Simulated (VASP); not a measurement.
# GeF2 (P-3m1) in VASP: further runs, part 2 of 2

VASP 6.6.1.

**4. Single point, LDA**

This run uses another cell than the first one, of 13.75 Å³/atom.

File INCAR:

```
SYSTEM = GeF2
ALGO     = Normal         ! electronic algorithm
EDIFF    = 1E-6           ! SCF threshold, eV
ENCUT    = 600            ! plane-wave cutoff, eV
GGA      = CA             ! functional
GGA_COMPAT= .False.      
ISIF     = 2              ! what is computed and relaxed
ISMEAR   = -1             ! smearing method
LASPH    = .True.         ! aspherical terms in the spheres
LCHARG   = .False.        ! write CHGCAR
LREAL    = .False.        ! projectors in reciprocal space
LWAVE    = .False.        ! write WAVECAR
NBANDS   = 21             ! bands
NELM     = 120            ! most SCF steps
PREC     = Accurate       ! precision mode
SIGMA    = 0.02           ! smearing width, eV
```

File KPOINTS:

```
k-points
0
Gamma
  7 7 4
  0 0 0
```

File POSCAR:

```
GeF2
1.0
    3.5251550765      0.0000000000      0.0000000000
   -1.7625775382      3.0528738485      0.0000000000
    0.0000000000      0.0000000000      3.8332260277
Ge F
1 2
Direct
    0.0000000000      0.0000000000      0.0000000000
    0.3333333333      0.6666666667      0.2407496428
    0.6666666667      0.3333333333      0.7592503572
```

Potentials or basis: VASP PAW LDA potentials, release 64 (Ge_d, F).

On the command line:

```
> cat potpaw_LDA.64/Ge_d/POTCAR potpaw_LDA.64/F/POTCAR > POTCAR
> mpirun -np 1 vasp_std > vasp.out
```

OUTCAR:

```text
SYSTEM = GeF2
   EDIFF = 1E-6
   ENCUT = 600
   GGA = CA
   ISIF = 2
   ISMEAR = -1
   LASPH = .True.
   LREAL = .False.
   NELM = 120
   PREC = Accurate

 ion  position               nearest neighbor table
   1  0.000  0.000  0.000-   2 2.23   3 2.23   2 2.23   3 2.23   3 2.23   2 2.23
   2  0.333  0.667  0.241-   1 2.23   1 2.23   1 2.23
   3  0.667  0.333  0.759-   1 2.23   1 2.23   1 2.23

  LATTYP: Found a hexagonal cell.
 ALAT       =     3.5251550765
 C/A-ratio  =     1.0873921699

  Lattice vectors:

 A1 = (   3.5251550765,   0.0000000000,   0.0000000000)
 A2 = (  -1.7625775382,   3.0528738485,   0.0000000000)
 A3 = (   0.0000000000,   0.0000000000,   3.8332260277)

Analysis of symmetry for initial positions (statically):
=====================================================================
 Subroutine PRICEL returns:
 Original cell was already a primitive cell.

 Routine SETGRP: Setting up the symmetry group for a
 hexagonal supercell.

 Subroutine GETGRP returns: Found 12 space group operations
 (whereof 12 operations were pure point group operations)
 out of a pool of 24 trial point group operations.

The static configuration has the point symmetry D_3d.

Analysis of symmetry for dynamics (positions and initial velocities):
=====================================================================
 Subroutine PRICEL returns:
 Original cell was already a primitive cell.

 Routine SETGRP: Setting up the symmetry group for a
 hexagonal supercell.

 Subroutine GETGRP returns: Found 12 space group operations
 (whereof 12 operations were pure point group operations)
 out of a pool of 24 trial point group operations.

The dynamic configuration has the point symmetry D_3d.

 Subroutine INISYM returns: Found 12 space group operations
 (whereof 12 operations are pure point group operations),
 and found     1 'primitive' translations

----------------------------------------------------------------------------------------

                                     Primitive cell

  volume of cell :      41.2526

  direct lattice vectors                    reciprocal lattice vectors
     3.525155076  0.000000000  0.000000000     0.283675463  0.163780105  0.000000000
    -1.762577538  3.052873848  0.000000000     0.000000000  0.327560210  0.000000000
     0.000000000  0.000000000  3.833226028     0.000000000  0.000000000  0.260876868

  length of vectors
     3.525155076  3.525155076  3.833226028     0.327560210  0.327560210  0.260876868

  position of ions in fractional coordinates (direct lattice)
     0.000000000  0.000000000  0.000000000
     0.333333333  0.666666667  0.240749643
     0.666666667  0.333333333  0.759250357

  ion indices of the primitive-cell ions
   primitive index   ion index
                 1           1
                 2           2
                 3           3

----------------------------------------------------------------------------------------

 KPOINTS: k-points

Automatic generation of k-mesh.
 Grid dimensions read from file:
 generate k-points for:    7    7    4

 Generating k-lattice:

  Cartesian coordinates                     Fractional coordinates (reciprocal lattice)
     0.040525066  0.023397158  0.000000000     0.142857143 -0.000000000  0.000000000
     0.000000000  0.046794316  0.000000000     0.000000000  0.142857143  0.000000000
     0.000000000  0.000000000  0.065219217     0.000000000  0.000000000  0.250000000

  Length of vectors
     0.046794316  0.046794316  0.065219217

  Shift w.r.t. Gamma in fractional coordinates (k-lattice)
     0.000000000  0.000000000  0.000000000

 Subroutine IBZKPT returns following result:
 ===========================================

 Found     28 irreducible k-points:

 Following reciprocal coordinates:
            Coordinates               Weight
  0.000000  0.000000  0.000000      1.000000
  0.142857  0.000000  0.000000      6.000000
  0.285714 -0.000000  0.000000      6.000000
  0.428571  0.000000  0.000000      6.000000
  0.142857  0.142857  0.000000      6.000000
  0.285714  0.142857  0.000000     12.000000
[... 16 lines left out ...]
  0.285714 -0.000000  0.500000      6.000000
  0.428571  0.000000  0.500000      6.000000
 [... further k-points ...]
   k-points           NKPTS =     28   k-points in BZ     NKDIM =     28   number of bands    NBANDS=     21
   number of dos      NEDOS =    301   number of ions     NIONS =      3
   total plane-waves  NPLWV =  25088
   dimension x,y,z NGX =    28 NGY =   28 NGZ =   32
   dimension x,y,z NGXF=    56 NGYF=   56 NGZF=   64
   ions per type =               1   2
   NGX,Y,Z   is equivalent  to a cutoff of  13.20, 13.20, 13.88 a.u.
   NGXF,Y,Z  is equivalent  to a cutoff of  26.41, 26.41, 27.76 a.u.
 SYSTEM =  GeF2
   PREC   = accura    normal or accurate (medium, high low for compatibility)
   ISTART =      0    job   : 0-new  1-cont  2-samecut
   ICHARG =      2    charge: 1-file 2-atom 10-const
   ISPIN  =      1    spin polarized calculation?
   LNONCOLLINEAR =      F non collinear calculations
   LSORBIT =      F    spin-orbit coupling
   LASPH  =      T    aspherical Exc in radial PAW
   ENCUT  =  600.0 eV  44.10 Ry    6.64 a.u.   7.04  7.04  7.66*2*pi/ulx,y,z
   NELM   =    120;   NELMIN=  2; NELMDL= -5     # of ELM steps
   EDIFF  = 0.1E-05   stopping-criterion for ELM
   LREAL  =      F    real-space projection
   EDIFFG = 0.1E-04   stopping-criterion for IOM
   NSW    =      0    number of steps for IOM
   IBRION =     -1    ionic relax: 0-MD 1-quasi-New 2-CG
   NFREE  =      0    steps in history (QN), initial steepest desc. (CG)
   ISIF   =      2    stress and relaxation
   ISYM   =      2    0-nonsym 1-usesym 2-fastsym
   POTIM  = 0.5000    time-step for ionic-motion
   TEBEG  =    0.0;   TEEND  =   0.0 temperature during run
   PSTRESS=    0.0 pullay stress
   NELECT =      28.0000    total number of electrons
   NUPDOWN=      -1.0000    fix difference up-down
   EMIN   =  10.00;   EMAX   =-10.00  energy-range for DOS
   EFERMI =   0.00;   METHOD = LEGACY
   ISMEAR =    -1;   SIGMA  =   0.02  broadening in eV -4-tet -1-fermi 0-gaus
   EFERMI_NEDOS =   21; number of points for ismear=-14 and -15
   IALGO  =     38    algorithm
   IMIX   =      4    mixing-type and parameters
     AMIX     =   0.40;   BMIX     =  1.00
     AMIX_MAG =   1.60;   BMIX_MAG =  1.00
  volume/ion in A,a.u.               =      13.75        92.80
  Fermi-wavevector in a.u.,A,eV,Ry     =   1.438722  2.718791 28.163000  2.069922
  Thomas-Fermi vector in A             =   2.557658
   LORBIT       =      0    0 simple, 1 ext, 2 COOP (PROOUT), +10 PAW based schemes
   GGA     = CA    functional components
   LHFCALC =     F    Hartree Fock is set to
   AEXX    =    0.0000 exact exchange contribution
   IVDW    =     0    specifies the selected vdW correction
   LEPSILON=     F    determine dielectric tensor
   LRPA    =     F    only Hartree local field effects (RPA)
 non-spin polarized calculation
  energy-cutoff  :      600.00
  volume of cell :       41.25
 maximum number of plane-waves:      1391
   NGX = 15   NGY = 15   NGZ = 15

 number of electron      27.9999997 magnetization

 Free energy of the ion-electron system (eV)
  ---------------------------------------------------
  ext. energy  EPLUGINS =         0.00000000
  ---------------------------------------------------
  free energy    TOTEN  =       -15.30601370 eV

  energy without entropy =      -15.30601370  energy(sigma->0) =      -15.30601370

 E-fermi :   2.2654     XC(G=0): -10.6046

 val. band max:        1.7758915865   @ k =   0.2857   0.2857   0.5000
 cond. band min:       3.5417062677   @ k =   0.0000   0.0000   0.5000
 fundamental gap:      1.7658146812
 Fermi energy:         2.2654107224

 k-point     1 :       0.0000    0.0000    0.0000
  band No.  band energies     occupation
      1     -22.1725      2.00000
      2     -22.1157      2.00000
      3     -22.1157      2.00000
      4     -22.1039      2.00000
      5     -22.1039      2.00000
      6     -20.8128      2.00000
[... 13 lines left out ...]
     20      16.9154      0.00000
     21      16.9154      0.00000
[... 529 lines left out ...]
 k-point    24 :       0.4286    0.0000    0.5000
  band No.  band energies     occupation
      1     -22.2733      2.00000
      2     -22.1207      2.00000
      3     -22.1164      2.00000
      4     -22.1051      2.00000
      5     -22.0859      2.00000
      6     -20.2680      2.00000
[... 13 lines left out ...]
     20      16.5357      0.00000
     21      17.0668      0.00000

 [... further k-points ...]

------------------------ aborting loop because EDIFF is reached ----------------------------------------

  FORCE on cell =-STRESS in cart. coord.  units (eV):
  Direction    XX          YY          ZZ          XY          YZ          ZX
  --------------------------------------------------------------------------------------
  -------------------------------------------------------------------------------------
  Total        0.0859971      0.0859971     -0.0328471      0.0000000      0.0000000     -0.0000000
  in kB        3.3399708      3.3399708     -1.2757230      0.0000000      0.0000000     -0.0000000
  external PRESSURE =       1.8014062 kB  Pullay stress =       0.0000000 kB

 VOLUME and BASIS-vectors are now :
 -----------------------------------------------------------------------------
  energy-cutoff  :      600.00
  volume of cell :       41.25
      direct lattice vectors                 reciprocal lattice vectors
     3.525155076  0.000000000  0.000000000     0.283675463  0.163780105  0.000000000
    -1.762577538  3.052873848  0.000000000     0.000000000  0.327560210  0.000000000
     0.000000000  0.000000000  3.833226028     0.000000000  0.000000000  0.260876868

 POSITION                                       TOTAL-FORCE (eV/Angst)
 -----------------------------------------------------------------------------------
      0.00000      0.00000      0.00000         0.000000      0.000000      0.000000
     -0.00000      2.03525      0.92285         0.000000     -0.000000      0.027014
      1.76258      1.01762      2.91038        -0.000000      0.000000     -0.027014
 -----------------------------------------------------------------------------------
    total drift:                                0.000000     -0.000000      0.000000

  FREE ENERGIE OF THE ION-ELECTRON SYSTEM (eV)
  ---------------------------------------------------
  free  energy   TOTEN  =       -15.3060136987 eV

  energy  without entropy=      -15.3060136987  energy(sigma->0) =      -15.30601370
```

Wall time 22 s (1 thread of Intel Xeon 8259CL, shared host); peak memory 0.16 GiB.

Results:

```yaml
Free_energy: -15.3060 eV
Pressure: 0.2 GPa
Largest_force: 0.027 eV/Å
Band_gap_on_the_k_mesh: 1.77 eV (least direct gap 3.08 eV)
```

Forces in eV/Å, atoms in the order of the input:
```
Ge   0.000  0.000  0.000
F    0.000  0.000  0.027
F    0.000  0.000 -0.027
```

A k mesh can miss the band edges.

**5. The runs side by side**

| cell | k mesh | gap on the mesh (eV) | pressure (GPa) | largest force (eV/Å) |
| --- | --- | --- | --- | --- |
| a = 3.507, b = 3.507, c = 3.814 Å, angles 90.0, 90.0, 120.0°, 3 atoms | 6 × 6 × 5 | 1.82 | 1.6 | 0.11 |
| a = 3.525, b = 3.525, c = 3.833 Å, angles 90.0, 90.0, 120.0°, 3 atoms | 6 × 6 × 5 | 1.87 | 0.2 | 0.03 |
| a = 3.525, b = 3.525, c = 3.833 Å, angles 90.0, 90.0, 120.0°, 3 atoms | 7 × 7 × 4 | 1.77 | 0.2 | 0.03 |

Alike in all rows: task single point; level LDA; potentials or basis VASP PAW LDA potentials, release 64 (Ge_d, F); no spin polarisation; cutoff (eV) 600; smearing fermi-dirac 0.02 eV.

Total energies depend on the potentials used, so only differences within one code and one set of settings carry meaning.
